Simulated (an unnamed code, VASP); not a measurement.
## SiGeTe2S2: VASP beside the unnamed code

```xyz
6
Lattice="4.6881 0.0000 0.0000 0.0000 4.6881 0.0000 0.0000 0.0000 5.9614" Properties=species:S:1:pos:R:3 pbc="T T T"
Si    0.0000    0.0000    0.0000
Ge    0.0000    0.0000    2.9807
Te    2.3440    0.0000    0.0000
Te    0.0000    2.3440    0.0000
S     2.3440    2.3440    4.2992
S     2.3440    2.3440    1.6622
```

Change from the starting cell: species swapped into the CeSi2Mo2C type (P4/mmm, No. 123).

Alike in both runs: task relaxation of cell and atoms; functional PBE; k mesh 4 × 4 × 4; occupations gaussian, width 0.1 eV; no spin polarisation.

|  | VASP | unnamed code |
| --- | --- | --- |
| version | VASP 6.6.1 | unnamed code |
| potentials or method | VASP PAW PBE potentials, release 64 (Si, Ge_d, Te, S), cutoff 600 eV | scalar-relativistic, plane waves, PAW |
| valence electrons in the cell | 42 | 62 |

|  | VASP | unnamed code | unnamed code less VASP |
| --- | --- | --- | --- |
| gap on the k mesh at the Fermi level, each at its own relaxed structure (eV) | none | none | - |
| relaxed volume (Å³/atom) | 25.95 | 25.82 | -0.131 |
| relaxed cell length with the largest relative difference (Å) | 5.599 | 5.588 | -0.0117 |

A gap of «none» marks a metal or a gap that the smearing closes. VASP's potentials hold 42 valence electrons a cell and the unnamed code's 62, so a difference there can come from the potentials and not from the codes.

Spin-orbit coupling is off throughout. Noted on VASP's run: the volume moved by over 15 %.

Cost of the runs:

- unnamed code: 91 s of wall time on 1 thread of an Arm Neoverse V1, started by `dft run input.yaml --threads 1 --pin off --max-ram 2560MiB --backend cpu --events-out ev --progress --plain --runs-dir out`.

Each time is that of a single run on a shared host, so it is rough. The unnamed code's time covers its whole relaxation, of 13 steps. The unnamed code was a development build.
